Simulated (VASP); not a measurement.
# CoO (R-3m) in VASP: single point with PBE+U

Aim: the single point of CoO with PBE+U.

Everything below comes from runs of VASP 6.6.1. Logs are shortened: lines on timing, memory, paths and dates and some standing lists are left out, and cuts for length are marked.

**1. The cell of the first run**

It takes space group R-3m (No. 166, trigonal). The conventional cell has a = 2.967 Å, b = 2.967 Å, c = 7.600 Å, α = 90.00°, β = 90.00°, γ = 120.00°. Within 2.8 Å of Co (site symmetry -3m) lie 6 O at 2.13 Å. O (site symmetry -3m) has 6 Co at 2.13 Å within 2.8 Å.

**2. Single point, PBE+U, collinear spin, antiferromagnetic start**

INCAR

```
SYSTEM = CoO
PREC = Accurate ; ENCUT = 600
EDIFF = 1E-6 ; ISMEAR = -1
SIGMA = 0.1 ; LREAL = .FALSE.
LASPH = .TRUE. ; NELM = 200
ALGO = Normal ; ISIF = 2
LWAVE = .FALSE. ; LCHARG = .TRUE.
ISPIN = 2 ; MAGMOM = 3 -3 0 0
LORBIT = 11 ; LMAXMIX = 4
LDAU = .TRUE. ; LDAUTYPE = 2
LDAUL = 2 -1 ; LDAUU = 6 0
LDAUJ = 0 0 ; LDAUPRINT = 1
GGA = PE ; LELF = .TRUE.
LVHAR = .TRUE. ; NBANDS = 27
GGA_COMPAT = .FALSE.
```

KPOINTS

```
regular mesh
0
G
  9 9 9
  0 0 0
```

POSCAR

```
CoO
1.0
    4.3239000000      2.2258500000      2.2258500000
    2.2258500000      4.3239000000      2.2258500000
    2.2258500000      2.2258500000      4.3239000000
Co O
2 2
Direct
    0.0000000000      0.0000000000      0.0000000000
    0.5000000000      0.5000000000      0.5000000000
    0.2500000000      0.2500000000      0.2500000000
    0.7500000000      0.7500000000      0.7500000000
```

Potentials or basis: VASP PAW PBE potentials, release 64 (Co, O).

On the command line:

```console
$ cat potpaw_PBE.64/Co/POTCAR potpaw_PBE.64/O/POTCAR > POTCAR
$ mpirun -np 1 vasp_std > vasp.out
```

OUTCAR:

```text
SYSTEM = CoO
   PREC = Accurate
   ENCUT = 600
   EDIFF = 1E-6
   ISMEAR = -1
   LREAL = .FALSE.
   LASPH = .TRUE.
   NELM = 200
   ISIF = 2
   ISPIN = 2
   LORBIT = 11
   GGA = PE

 ion  position               nearest neighbor table
   1  0.000  0.000  0.000-   4 2.13   3 2.13   4 2.13   4 2.13   3 2.13   3 2.13   2 3.06   2 3.06
                             2 3.06   2 3.06   2 3.06   2 3.06
   2  0.500  0.500  0.500-   3 2.13   4 2.13   3 2.13   3 2.13   4 2.13   4 2.13   1 3.06   1 3.06
                             1 3.06   1 3.06   1 3.06   1 3.06
   3  0.250  0.250  0.250-   1 2.13   2 2.13   1 2.13   1 2.13   2 2.13   2 2.13
   4  0.750  0.750  0.750-   2 2.13   1 2.13   2 2.13   2 2.13   1 2.13   1 2.13

  LATTYP: Found a trigonal (rhomboedric) cell.
 ALAT       =     5.3483574726
 COS(alpha) =     0.8461169399

  Lattice vectors:

 A1 = (   4.3239000000,   2.2258500000,   2.2258500000)
 A2 = (   2.2258500000,   4.3239000000,   2.2258500000)
 A3 = (   2.2258500000,   2.2258500000,   4.3239000000)

Analysis of symmetry for initial positions (statically):
=====================================================================
 Subroutine PRICEL returns following result:

  LATTYP: Found a trigonal (rhomboedric) cell.
 ALAT       =     3.0581266839
 COS(alpha) =     0.5293254421
[... 12 lines left out ...]
 Subroutine GETGRP returns: Found 12 space group operations
 (whereof 12 operations were pure point group operations)
 out of a pool of 12 trial point group operations.

The static configuration has the point symmetry D_3d.

Analysis of symmetry for dynamics (positions and initial velocities):
=====================================================================
 Subroutine PRICEL returns following result:

  LATTYP: Found a trigonal (rhomboedric) cell.
 ALAT       =     3.0581266839
 COS(alpha) =     0.5293254421
[... 12 lines left out ...]
 Subroutine GETGRP returns: Found 12 space group operations
 (whereof 12 operations were pure point group operations)
 out of a pool of 12 trial point group operations.

The dynamic configuration has the point symmetry D_3d.

Analysis of structural, dynamic, and magnetic symmetry:
=====================================================================
 Subroutine PRICEL returns following result:

  LATTYP: Found a trigonal (rhomboedric) cell.
 ALAT       =     3.0581266839
 COS(alpha) =     0.5293254421
[... 12 lines left out ...]
 Subroutine GETGRP returns: Found 12 space group operations
 (whereof 12 operations were pure point group operations)
 out of a pool of 12 trial point group operations.

The overall configuration has the point symmetry D_3d.

 Subroutine INISYM returns: Found 12 space group operations
 (whereof 12 operations are pure point group operations),
 and found     2 'primitive' translations

----------------------------------------------------------------------------------------

                                     Primitive cell

  volume of cell :      19.3143

  direct lattice vectors                    reciprocal lattice vectors
    -2.161950000 -0.063900000 -2.161950000    -0.234845903  0.241787161 -0.234845903
    -0.063900000 -2.161950000 -2.161950000     0.241787161 -0.234845903 -0.234845903
    -2.161950000 -2.161950000 -0.063900000    -0.234845903 -0.234845903  0.241787161

  length of vectors
     3.058126684  3.058126684  3.058126684     0.410811669  0.410811669  0.410811669
[... 144 lines left out ...]

 occupancies and eigenvectors

  o =  0.0301  v =  0.0000  0.0000  0.0000  0.0000  0.0000 -0.5774 -0.5774  0.0000 -0.5774  0.0000      0.0000  0.0000  0.0000  0.0000  0.0000  0.0000  0.0000  0.0000  0.0000  0.0000
  o =  0.1146  v =  0.0000  0.0000  0.0000  0.0000  0.0000  0.0029  0.1505  0.0159 -0.1533  0.9765      0.0000  0.0000  0.0000  0.0000  0.0000  0.0000  0.0000  0.0000  0.0000  0.0000
  o =  0.1146  v =  0.0000  0.0000  0.0000  0.0000  0.0000  0.1754 -0.0902  0.9765 -0.0852 -0.0159      0.0000  0.0000  0.0000  0.0000  0.0000  0.0000  0.0000  0.0000  0.0000  0.0000
  o =  0.9725  v =  0.0000  0.0000  0.0000  0.0000  0.0000  0.2532  0.5282 -0.0682 -0.7815 -0.2037      0.0000  0.0000  0.0000  0.0000  0.0000  0.0000  0.0000  0.0000  0.0000  0.0000
  o =  0.9725  v =  0.0000  0.0000  0.0000  0.0000  0.0000  0.7561 -0.5974 -0.2037 -0.1588  0.0682      0.0000  0.0000  0.0000  0.0000  0.0000  0.0000  0.0000  0.0000  0.0000  0.0000
  o =  0.9756  v = -0.5875  0.7842 -0.0249 -0.1967  0.0240  0.0000  0.0000  0.0000  0.0000  0.0000      0.0000  0.0000  0.0000  0.0000  0.0000  0.0000  0.0000  0.0000  0.0000  0.0000
  o =  0.9756  v = -0.5664 -0.2256 -0.0240  0.7919 -0.0249  0.0000  0.0000  0.0000  0.0000  0.0000      0.0000  0.0000  0.0000  0.0000  0.0000  0.0000  0.0000  0.0000  0.0000  0.0000
  o =  0.9786  v =  0.5774  0.5774  0.0000  0.5774 -0.0000  0.0000  0.0000  0.0000  0.0000  0.0000      0.0000  0.0000  0.0000  0.0000  0.0000  0.0000  0.0000  0.0000  0.0000  0.0000
  o =  1.0214  v = -0.0282  0.0141  0.9994  0.0141  0.0000  0.0000  0.0000  0.0000  0.0000  0.0000      0.0000  0.0000  0.0000  0.0000  0.0000  0.0000  0.0000  0.0000  0.0000  0.0000
  o =  1.0214  v =  0.0000 -0.0245 -0.0000  0.0245  0.9994  0.0000  0.0000  0.0000  0.0000  0.0000      0.0000  0.0000  0.0000  0.0000  0.0000  0.0000  0.0000  0.0000  0.0000  0.0000

atom =   2  type =  1  l = 2

 onsite density matrix

spin component  1

  0.6320 -0.3009 -0.1470 -0.3009 -0.0000
 -0.3009  0.6320  0.0735 -0.3009 -0.1273
 -0.1470  0.0735  0.1542  0.0735 -0.0000
 -0.3009 -0.3009  0.0735  0.6320  0.1273
 -0.0000 -0.1273 -0.0000  0.1273  0.1542

spin component  2

  0.9767  0.0010 -0.0013  0.0010  0.0000
  0.0010  0.9767  0.0006  0.0010 -0.0011
 -0.0013  0.0006  1.0214  0.0006  0.0000
  0.0010  0.0010  0.0006  0.9767  0.0011
  0.0000 -0.0011  0.0000  0.0011  1.0214

 occupancies and eigenvectors

  o =  0.0301  v = -0.5774 -0.5774  0.0000 -0.5774  0.0000  0.0000  0.0000  0.0000  0.0000  0.0000      0.0000  0.0000  0.0000  0.0000  0.0000  0.0000  0.0000  0.0000  0.0000  0.0000
  o =  0.1146  v =  0.0016  0.1511  0.0088 -0.1527  0.9766  0.0000  0.0000  0.0000  0.0000  0.0000      0.0000  0.0000  0.0000  0.0000  0.0000  0.0000  0.0000  0.0000  0.0000  0.0000
  o =  0.1146  v = -0.1754  0.0891 -0.9766  0.0863  0.0088  0.0000  0.0000  0.0000  0.0000  0.0000      0.0000  0.0000  0.0000  0.0000  0.0000  0.0000  0.0000  0.0000  0.0000  0.0000
  o =  0.9725  v =  0.0718  0.6519 -0.0194 -0.7237 -0.2140  0.0000  0.0000  0.0000  0.0000  0.0000      0.0000  0.0000  0.0000  0.0000  0.0000  0.0000  0.0000  0.0000  0.0000  0.0000
  o =  0.9725  v = -0.7942  0.4593  0.2140  0.3349 -0.0194  0.0000  0.0000  0.0000  0.0000  0.0000      0.0000  0.0000  0.0000  0.0000  0.0000  0.0000  0.0000  0.0000  0.0000  0.0000
  o =  0.9756  v =  0.0000  0.0000  0.0000  0.0000  0.0000 -0.8002  0.5387 -0.0339  0.2615  0.0068      0.0000  0.0000  0.0000  0.0000  0.0000  0.0000  0.0000  0.0000  0.0000  0.0000
  o =  0.9756  v =  0.0000  0.0000  0.0000  0.0000  0.0000  0.1600  0.6129  0.0068 -0.7730  0.0339      0.0000  0.0000  0.0000  0.0000  0.0000  0.0000  0.0000  0.0000  0.0000  0.0000
  o =  0.9786  v =  0.0000  0.0000  0.0000  0.0000  0.0000  0.5774  0.5774 -0.0000  0.5774  0.0000      0.0000  0.0000  0.0000  0.0000  0.0000  0.0000  0.0000  0.0000  0.0000  0.0000
  o =  1.0214  v =  0.0000  0.0000  0.0000  0.0000  0.0000 -0.0282  0.0141  0.9994  0.0141  0.0000      0.0000  0.0000  0.0000  0.0000  0.0000  0.0000  0.0000  0.0000  0.0000  0.0000
  o =  1.0214  v =  0.0000  0.0000  0.0000  0.0000  0.0000  0.0000 -0.0245 -0.0000  0.0245  0.9994      0.0000  0.0000  0.0000  0.0000  0.0000  0.0000  0.0000  0.0000  0.0000  0.0000

 number of electron      29.9999998 magnetization       0.0000000

 Free energy of the ion-electron system (eV)
  ---------------------------------------------------
  ext. energy  EPLUGINS =         0.00000000
  ---------------------------------------------------
  free energy    TOTEN  =       -23.28398423 eV

  energy without entropy =      -23.28398417  energy(sigma->0) =      -23.28398420

 E-fermi :   8.0481     XC(G=0): -12.3377

 val. band max:        6.4221781425   @ k =   0.4444   0.4444  -0.0000
 cond. band min:       9.2594850296   @ k =   0.0000   0.0000   0.0000
 fundamental gap:      2.8373068871
 Fermi energy:         8.0480752112

 spin component 1

 k-point     1 :       0.0000    0.0000    0.0000
  band No.  band energies     occupation
      1     -11.7354      1.00000
      2     -10.5477      1.00000
      3      -0.5427      1.00000
      4       0.5853      1.00000
      5       0.5853      1.00000
      6       2.2651      1.00000
[... 1433 lines left out ...]
     26      23.8878      0.00000
     27      24.4172      0.00000

 [... further k-points ...]

------------------------ aborting loop because EDIFF is reached ----------------------------------------

  FORCE on cell =-STRESS in cart. coord.  units (eV):
  Direction    XX          YY          ZZ          XY          YZ          ZX
  --------------------------------------------------------------------------------------
  -------------------------------------------------------------------------------------
  Total        0.6721360      0.6721360      0.6721360     -0.8082334     -0.8082334     -0.8082334
  in kB       27.8778496     27.8778496     27.8778496    -33.5226935    -33.5226935    -33.5226935
  external PRESSURE =      27.8778496 kB  Pullay stress =       0.0000000 kB

 VOLUME and BASIS-vectors are now :
 -----------------------------------------------------------------------------
  energy-cutoff  :      600.00
  volume of cell :       38.63
      direct lattice vectors                 reciprocal lattice vectors
     4.323900000  2.225850000  2.225850000     0.355739483 -0.120893581 -0.120893581
     2.225850000  4.323900000  2.225850000    -0.120893581  0.355739483 -0.120893581
     2.225850000  2.225850000  4.323900000    -0.120893581 -0.120893581  0.355739483

 POSITION                                       TOTAL-FORCE (eV/Angst)
 -----------------------------------------------------------------------------------
      0.00000      0.00000      0.00000         0.000000      0.000000     -0.000000
      4.38780      4.38780      4.38780         0.000000     -0.000000     -0.000000
      2.19390      2.19390      2.19390        -0.000000     -0.000000      0.000000
      6.58170      6.58170      6.58170         0.000000      0.000000      0.000000
 -----------------------------------------------------------------------------------
    total drift:                                0.000000     -0.000000     -0.000000

  FREE ENERGIE OF THE ION-ELECTRON SYSTEM (eV)
  ---------------------------------------------------
  free  energy   TOTEN  =       -23.2839842311 eV

  energy  without entropy=      -23.2839841738  energy(sigma->0) =      -23.28398420

 total charge

# of ion       s       p       d       tot
------------------------------------------
    1        0.305   0.372   7.151   7.828
    2        0.305   0.372   7.151   7.828
    3        1.547   3.474   0.000   5.022
    4        1.547   3.474   0.000   5.022
--------------------------------------------------
tot          3.706   7.692  14.303  25.700

 magnetization (x)

# of ion       s       p       d       tot
------------------------------------------
    1        0.008   0.005   2.765   2.778
    2       -0.008  -0.005  -2.765  -2.778
    3        0.000   0.000   0.000   0.000
    4        0.000   0.000   0.000   0.000
--------------------------------------------------
tot          0.000   0.000   0.000   0.000
```

Wall time 35 min (1 thread of Oxide Virtual Turin-like, shared host); peak memory 0.46 GiB.

What came out:

| Quantity | Value |
| --- | --- |
| Free energy | -23.2840 eV |
| Pressure | 2.8 GPa |
| Band gap on the k mesh | 2.84 eV |
| Net moment | 0.00 μB per cell |
| Site moments | Co +2.78, -2.78; O +0.00 μB |
| Valence electrons inside the program's atomic spheres | Co 7.83; O 5.02 |

Eigenvalues of the final occupation matrices:
| site | spin | trace | eigenvalues |
| --- | --- | --- | --- |
| site 1 d | 1 | 4.97 | 0.98 0.98 0.98 1.02 1.02 |
| site 1 d | 2 | 2.20 | 0.03 0.11 0.11 0.97 0.97 |
| site 2 d | 1 | 2.20 | 0.03 0.11 0.11 0.97 0.97 |
| site 2 d | 2 | 4.97 | 0.98 0.98 0.98 1.02 1.02 |

A k mesh can miss the band edges. The state reached can hang on the start; a lower one may exist.
